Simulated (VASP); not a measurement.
Crystal: FrF.

```
Fr F
1.0
     3.81520    0.00000    0.00000
     0.00000    3.81520    0.00000
     0.00000    0.00000    3.81520
Fr F
1 1
Direct
  0.00000 0.00000 0.00000
  0.50000 0.50000 0.50000
```

Base run:

* Program: VASP 6.6.1
* Functional: HSE06
* Potentials or basis: VASP PAW PBE potentials, release 64 (Fr_sv, F)
* Cutoff: 520 eV
* k mesh: 4 × 4 × 4
* Occupations: gaussian, width 0.05 eV
* Spin: no spin polarisation

Its results: band gap on the k mesh 6.71 eV; pressure -0.7 GPa.

Problem. The run is repeated on the same cell with these changes: functional from HSE06 to r2SCAN; cutoff from 520 eV to 660 eV; k mesh from 4 × 4 × 4 to 10 × 10 × 10. What comes out?

Solution. Band gap on the k mesh 5.73 eV; pressure -1.4 GPa.

Several settings changed at once.

Caveats: the PAW data sets were made with another functional, which shifts forces and pressure a little; spin-orbit coupling is left out, which moves the levels of the heavy elements.

A k mesh can miss the band edges.

Wall times with 2 atoms in the input: r2SCAN single point, 69 s; HSE06 single point, 3.5 min. They ran on one MPI rank of Intel Xeon 6975P-C (Granite Rapids). Launch command: `mpirun -np 1 vasp_std > vasp.out`. This isn't a like-for-like benchmark. The hosts were shared with other jobs, which can slow a run.
